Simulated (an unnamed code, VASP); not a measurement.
# NbH2 in VASP and in the unnamed code

```
Nb H
1.0
     2.37571    2.37571    0.00000
    -2.37571    2.37571    0.00000
     0.00000    0.00000    4.75141
Nb H
2 4
Direct
  0.00000 0.00000 0.00000
  0.50000 0.50000 0.50000
  0.00000 0.50000 0.75000
  0.50000 0.00000 0.75000
  0.50000 0.00000 0.25000
  0.00000 0.50000 0.25000
```

Change from the starting cell: equal strain along all axes, cell held, atoms relaxed: +4.5 %.

Alike in both runs: task single point; functional r2SCAN; k mesh 12 × 12 × 8; occupations gaussian, width 0.1 eV; no spin polarisation.

|  | VASP | unnamed code |
| --- | --- | --- |
| version | VASP 6.6.1 | unnamed code |
| potentials or method | VASP PAW PBE potentials, release 64 (Nb_sv, H) | scalar-relativistic, plane waves, PAW |
| plane-wave cutoff (eV) | 520 | 500 |
| valence electrons in the cell | 30 | 30 |

|  | VASP | unnamed code | unnamed code less VASP |
| --- | --- | --- | --- |
| gap on the k mesh at the Fermi level (eV) | none | none | - |
| pressure (GPa) | -19.0 | -18.8 | +0.22 |

VASP's potentials were made for PBE, not for r2SCAN. A gap of «none» marks a metal or a gap that the smearing closes.

Time and hardware:

- unnamed code: 22 s of wall time on 1 thread of an Arm Neoverse V1, started by `dft run input.yaml --threads 1 --pin off --max-ram 2560MiB --backend cpu --events-out ev --progress --plain --runs-dir out`.

Each run was timed once on a shared host, so it is rough. A run may also have computed things that aren't shown. The unnamed code was a development build.
